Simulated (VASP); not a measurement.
# Hf3ZrSe8 (P-3m1) in VASP: single point with PBE

Aim: the single point of Hf3ZrSe8 with PBE.

Program: VASP 6.6.1. These are calculated values, not measurements. Logs are shortened: lines on timing, memory, paths and dates and some standing lists are left out, and cuts for length are marked.

**1. The cell of the first run**

It takes space group P-3m1 (No. 164, trigonal). Conventional cell: a = 7.559 Å, b = 7.559 Å, c = 7.000 Å, α = 90.00°, β = 90.00°, γ = 120.00°. Within 3.6 Å of Zr (site symmetry -3m) lie 6 Se at 2.70 Å. Hf (site symmetry 2/m) has 6 Se at 2.69 Å within 3.5 Å. Se (site symmetry m) has 2 Hf at 2.69 Å and 1 Zr at 2.70 Å within 3.5 Å. Within 3.5 Å of Se (site symmetry 3m) lie 3 Hf at 2.69 Å.

**2. Single point, PBE**

INCAR

```
SYSTEM = Hf3ZrSe8
PREC     = Accurate       ! precision mode
ENCUT    = 520            ! plane-wave cutoff, eV
EDIFF    = 1E-7           ! SCF threshold, eV
ISMEAR   = 0              ! smearing method
SIGMA    = 0.02           ! smearing width, eV
LREAL    = .FALSE.        ! projectors in reciprocal space
LASPH    = .TRUE.         ! aspherical terms in the spheres
NELM     = 80             ! most SCF steps
ALGO     = Normal         ! electronic algorithm
ISIF     = 2              ! what is computed and relaxed
LWAVE    = .FALSE.        ! write WAVECAR
LCHARG   = .FALSE.        ! write CHGCAR
GGA      = PE             ! functional
NBANDS   = 57             ! bands
```

KPOINTS

```
regular mesh
0
G
  6 6 6
  0 0 0
```

POSCAR

```
Hf3ZrSe8
1.0
    7.5586699888      0.0000000000      0.0000000000
   -3.7793349944      6.5460002292      0.0000000000
    0.0000000000      0.0000000000      7.0000094202
Zr Hf Se
1 3 8
Direct
    0.0000000000      0.0000000000      0.0000000000
    0.5000000000      0.5000000000      0.0000000000
    0.5000000000      0.0000000000      0.0000000000
    0.0000000000      0.5000000000      0.0000000000
    0.6645338229      0.8322669115      0.2254856007
    0.6666666667      0.3333333333      0.2249128356
    0.1677330885      0.8322669115      0.2254856007
    0.1677330885      0.3354661771      0.2254856007
    0.8322669115      0.6645338229      0.7745143993
    0.8322669115      0.1677330885      0.7745143993
    0.3333333333      0.6666666667      0.7750871644
    0.3354661771      0.1677330885      0.7745143993
```

Potentials or basis: VASP PAW PBE potentials, release 64 (Zr_sv, Hf_pv, Se).

Run with:

```bash
$ cat potpaw_PBE.64/Zr_sv/POTCAR potpaw_PBE.64/Hf_pv/POTCAR potpaw_PBE.64/Se/POTCAR > POTCAR
$ mpirun -np 1 vasp_std > vasp.out
```

OUTCAR:

```text
SYSTEM = Hf3ZrSe8
   PREC = Accurate
   ENCUT = 520
   EDIFF = 1E-7
   ISMEAR = 0
   LREAL = .FALSE.
   LASPH = .TRUE.
   NELM = 80
   ISIF = 2
   GGA = PE

 ion  position               nearest neighbor table
   1  0.000  0.000  0.000-   7 2.70  10 2.70   5 2.70  12 2.70   8 2.70   9 2.70   3 3.78   3 3.78
                             4 3.78   4 3.78   2 3.78   2 3.78
   2  0.500  0.500  0.000-   8 2.69   9 2.69   5 2.69  12 2.69  11 2.69   6 2.69   4 3.78   4 3.78
                             1 3.78   3 3.78   3 3.78   1 3.78
   3  0.500  0.000  0.000-   5 2.69  12 2.69  10 2.69   7 2.69  11 2.69   6 2.69   1 3.78   1 3.78
                             4 3.78   2 3.78   2 3.78   4 3.78
   4  0.000  0.500  0.000-   8 2.69   9 2.69   7 2.69  10 2.69   6 2.69  11 2.69   2 3.78   2 3.78
                             3 3.78   1 3.78   1 3.78   3 3.78
   5  0.665  0.832  0.225-   3 2.69   2 2.69   1 2.70
   6  0.667  0.333  0.225-   4 2.69   3 2.69   2 2.69
   7  0.168  0.832  0.225-   3 2.69   4 2.69   1 2.70
   8  0.168  0.335  0.225-   4 2.69   2 2.69   1 2.70
   9  0.832  0.665  0.775-   4 2.69   2 2.69   1 2.70
  10  0.832  0.168  0.775-   3 2.69   4 2.69   1 2.70
  11  0.333  0.667  0.775-   4 2.69   3 2.69   2 2.69
  12  0.335  0.168  0.775-   3 2.69   2 2.69   1 2.70

  LATTYP: Found a hexagonal cell.
 ALAT       =     7.5586699888
 C/A-ratio  =     0.9260900966

  Lattice vectors:

 A1 = (   7.5586699888,   0.0000000000,   0.0000000000)
 A2 = (  -3.7793349944,   6.5460002292,   0.0000000000)
 A3 = (   0.0000000000,   0.0000000000,   7.0000094202)

Analysis of symmetry for initial positions (statically):
=====================================================================
 Subroutine PRICEL returns:
 Original cell was already a primitive cell.

 Routine SETGRP: Setting up the symmetry group for a
 hexagonal supercell.

 Subroutine GETGRP returns: Found 12 space group operations
 (whereof 12 operations were pure point group operations)
 out of a pool of 24 trial point group operations.

The static configuration has the point symmetry D_3d.

Analysis of symmetry for dynamics (positions and initial velocities):
=====================================================================
 Subroutine PRICEL returns:
 Original cell was already a primitive cell.

 Routine SETGRP: Setting up the symmetry group for a
 hexagonal supercell.

 Subroutine GETGRP returns: Found 12 space group operations
 (whereof 12 operations were pure point group operations)
 out of a pool of 24 trial point group operations.

The dynamic configuration has the point symmetry D_3d.

 Subroutine INISYM returns: Found 12 space group operations
 (whereof 12 operations are pure point group operations),
 and found     1 'primitive' translations

----------------------------------------------------------------------------------------

                                     Primitive cell

  volume of cell :     346.3539

  direct lattice vectors                    reciprocal lattice vectors
     7.558669989  0.000000000  0.000000000     0.132298407  0.076382521  0.000000000
    -3.779334994  6.546000229  0.000000000     0.000000000  0.152765042  0.000000000
     0.000000000  0.000000000  7.000009420     0.000000000  0.000000000  0.142856951

  length of vectors
     7.558669989  7.558669989  7.000009420     0.152765042  0.152765042  0.142856951

  position of ions in fractional coordinates (direct lattice)
     0.000000000  0.000000000  0.000000000
     0.500000000  0.500000000  0.000000000
     0.500000000  0.000000000  0.000000000
     0.000000000  0.500000000  0.000000000
     0.664533823  0.832266911  0.225485601
     0.666666667  0.333333333  0.224912836
     0.167733089  0.832266911  0.225485601
     0.167733089  0.335466177  0.225485601
     0.832266911  0.664533823  0.774514399
     0.832266911  0.167733089  0.774514399
     0.333333333  0.666666667  0.775087164
     0.335466177  0.167733089  0.774514399

  ion indices of the primitive-cell ions
   primitive index   ion index
                 1           1
                 2           2
                 3           3
                 4           4
                 5           5
                 6           6
                 7           7
                 8           8
                 9           9
                10          10
                11          11
                12          12

----------------------------------------------------------------------------------------

 KPOINTS: regular mesh

Automatic generation of k-mesh.
 Grid dimensions read from file:
 generate k-points for:    6    6    6

 Generating k-lattice:

  Cartesian coordinates                     Fractional coordinates (reciprocal lattice)
     0.022049735  0.012730420  0.000000000     0.166666667  0.000000000  0.000000000
     0.000000000  0.025460840  0.000000000     0.000000000  0.166666667  0.000000000
     0.000000000  0.000000000  0.023809492     0.000000000  0.000000000  0.166666667

  Length of vectors
     0.025460840  0.025460840  0.023809492

  Shift w.r.t. Gamma in fractional coordinates (k-lattice)
     0.000000000  0.000000000  0.000000000

 Subroutine IBZKPT returns following result:
 ===========================================

 Found     34 irreducible k-points:

 Following reciprocal coordinates:
            Coordinates               Weight
  0.000000  0.000000  0.000000      1.000000
  0.166667  0.000000  0.000000      6.000000
  0.333333 -0.000000  0.000000      6.000000
  0.500000 -0.000000  0.000000      3.000000
  0.166667  0.166667  0.000000      6.000000
  0.333333  0.166667  0.000000     12.000000
[... 16 lines left out ...]
  0.500000 -0.000000  0.333333      6.000000
  0.166667  0.166667  0.333333     12.000000
 [... further k-points ...]
   k-points           NKPTS =     34   k-points in BZ     NKDIM =     34   number of bands    NBANDS=     57
   number of dos      NEDOS =    301   number of ions     NIONS =     12
   total plane-waves  NPLWV = 169344
   dimension x,y,z NGX =    56 NGY =   56 NGZ =   54
   dimension x,y,z NGXF=   112 NGYF=  112 NGZF=  108
   ions per type =               1   3   8
   NGX,Y,Z   is equivalent  to a cutoff of  12.32, 12.32, 12.82 a.u.
   NGXF,Y,Z  is equivalent  to a cutoff of  24.63, 24.63, 25.65 a.u.
 SYSTEM =  Hf3ZrSe8
   PREC   = accura    normal or accurate (medium, high low for compatibility)
   ISTART =      0    job   : 0-new  1-cont  2-samecut
   ICHARG =      2    charge: 1-file 2-atom 10-const
   ISPIN  =      1    spin polarized calculation?
   LNONCOLLINEAR =      F non collinear calculations
   LSORBIT =      F    spin-orbit coupling
   LASPH  =      T    aspherical Exc in radial PAW
   ENCUT  =  520.0 eV  38.22 Ry    6.18 a.u.  14.05 14.05 13.02*2*pi/ulx,y,z
   NELM   =     80;   NELMIN=  2; NELMDL= -5     # of ELM steps
   EDIFF  = 0.1E-06   stopping-criterion for ELM
   LREAL  =      F    real-space projection
   EDIFFG = 0.1E-05   stopping-criterion for IOM
   NSW    =      0    number of steps for IOM
   IBRION =     -1    ionic relax: 0-MD 1-quasi-New 2-CG
   NFREE  =      0    steps in history (QN), initial steepest desc. (CG)
   ISIF   =      2    stress and relaxation
   ISYM   =      2    0-nonsym 1-usesym 2-fastsym
   POTIM  = 0.5000    time-step for ionic-motion
   TEBEG  =    0.0;   TEEND  =   0.0 temperature during run
   PSTRESS=    0.0 pullay stress
   NELECT =      90.0000    total number of electrons
   NUPDOWN=      -1.0000    fix difference up-down
   EMIN   =  10.00;   EMAX   =-10.00  energy-range for DOS
   EFERMI =   0.00;   METHOD = LEGACY
   ISMEAR =     0;   SIGMA  =   0.02  broadening in eV -4-tet -1-fermi 0-gaus
   EFERMI_NEDOS =   21; number of points for ismear=-14 and -15
   IALGO  =     38    algorithm
   IMIX   =      4    mixing-type and parameters
     AMIX     =   0.40;   BMIX     =  1.00
     AMIX_MAG =   1.60;   BMIX_MAG =  1.00
  volume/ion in A,a.u.               =      28.86       194.78
  Fermi-wavevector in a.u.,A,eV,Ry     =   1.044678  1.974155 14.848739  1.091352
  Thomas-Fermi vector in A             =   2.179441
   LORBIT       =      0    0 simple, 1 ext, 2 COOP (PROOUT), +10 PAW based schemes
   GGA     = PE    functional components
   LHFCALC =     F    Hartree Fock is set to
   AEXX    =    0.0000 exact exchange contribution
   IVDW    =     0    specifies the selected vdW correction
   LEPSILON=     F    determine dielectric tensor
   LRPA    =     F    only Hartree local field effects (RPA)
 non-spin polarized calculation
 Gauss-broadening in eV      SIGMA  =   0.02
  energy-cutoff  :      520.00
  volume of cell :      346.35
 maximum number of plane-waves:      9348
   NGX = 29   NGY = 29   NGZ = 27

 number of electron      90.0000000 magnetization

 Free energy of the ion-electron system (eV)
  ---------------------------------------------------
  ext. energy  EPLUGINS =         0.00000000
  ---------------------------------------------------
  free energy    TOTEN  =       -82.55014378 eV

  energy without entropy =      -82.55014378  energy(sigma->0) =      -82.55014378

 E-fermi :   2.4514     XC(G=0):  -8.7521

 val. band max:        2.2693432301   @ k =   0.0000   0.0000   0.0000
 cond. band min:       2.7663774318   @ k =   0.0000   0.0000   0.5000
 fundamental gap:      0.4970342017
 Fermi energy:         2.4514342155

 k-point     1 :       0.0000    0.0000    0.0000
  band No.  band energies     occupation
      1     -47.2453      2.00000
      2     -29.0724      2.00000
      3     -29.0345      2.00000
      4     -29.0345      2.00000
      5     -29.0085      2.00000
      6     -28.9904      2.00000
[... 1429 lines left out ...]
     56       5.5008      0.00000
     57       5.5396      0.00000

 [... further k-points ...]

------------------------ aborting loop because EDIFF is reached ----------------------------------------

  FORCE on cell =-STRESS in cart. coord.  units (eV):
  Direction    XX          YY          ZZ          XY          YZ          ZX
  --------------------------------------------------------------------------------------
  -------------------------------------------------------------------------------------
  Total       -0.4049791     -0.4049791     -0.3388969     -0.0000000      0.0000000      0.0000000
  in kB       -1.8733682     -1.8733682     -1.5676825     -0.0000000      0.0000000      0.0000000
  external PRESSURE =      -1.7714730 kB  Pullay stress =       0.0000000 kB

 VOLUME and BASIS-vectors are now :
 -----------------------------------------------------------------------------
  energy-cutoff  :      520.00
  volume of cell :      346.35
      direct lattice vectors                 reciprocal lattice vectors
     7.558669989  0.000000000  0.000000000     0.132298407  0.076382521  0.000000000
    -3.779334994  6.546000229  0.000000000     0.000000000  0.152765042  0.000000000
     0.000000000  0.000000000  7.000009420     0.000000000  0.000000000  0.142856951

 POSITION                                       TOTAL-FORCE (eV/Angst)
 -----------------------------------------------------------------------------------
      0.00000      0.00000      0.00000        -0.000000      0.000000      0.000000
      1.88967      3.27300      0.00000        -0.000000      0.000000      0.000000
      3.77933      0.00000      0.00000        -0.000000      0.000000      0.000000
     -1.88967      3.27300      0.00000        -0.000000      0.000000      0.000000
      1.87758      5.44802      1.57840        -0.024053     -0.013887     -0.021566
      3.77933      2.18200      1.57439        -0.000000     -0.000000     -0.042465
     -1.87758      5.44802      1.57840         0.024053     -0.013887     -0.021566
     -0.00000      2.19596      1.57840        -0.000000      0.027774     -0.021566
      3.77933      4.35004      5.42161        -0.000000     -0.027774      0.021566
      5.65691      1.09798      5.42161        -0.024053      0.013887      0.021566
     -0.00000      4.36400      5.42562        -0.000000      0.000000      0.042465
      1.90176      1.09798      5.42161         0.024053      0.013887      0.021566
 -----------------------------------------------------------------------------------
    total drift:                               -0.000000      0.000000      0.000000

  FREE ENERGIE OF THE ION-ELECTRON SYSTEM (eV)
  ---------------------------------------------------
  free  energy   TOTEN  =       -82.5501437790 eV

  energy  without entropy=      -82.5501437790  energy(sigma->0) =      -82.55014378
```

Run time: 25 min. Hardware: 1 thread of Intel Xeon 6975P-C, shared host; peak memory 0.8 GiB.

Results:

```
Free energy            : -82.5501 eV
Pressure               : -0.2 GPa
Largest force          : 0.042 eV/Å
Band gap on the k mesh : 0.50 eV, indirect (least direct gap 0.53 eV)
```

Forces in eV/Å, atoms in the order of the input:
```
Zr   0.000  0.000  0.000
Hf   0.000  0.000  0.000
Hf   0.000  0.000  0.000
Hf   0.000  0.000  0.000
Se  -0.024 -0.014 -0.022
Se   0.000  0.000 -0.042
Se   0.024 -0.014 -0.022
Se   0.000  0.028 -0.022
Se   0.000 -0.028  0.022
Se  -0.024  0.014  0.022
Se   0.000  0.000  0.042
Se   0.024  0.014  0.022
```

Caveat: spin-orbit coupling is left out, which moves the levels of the heavy elements; this functional lacks dispersion, which binds the layers, so the pressure and a relaxed spacing across them are unreliable.
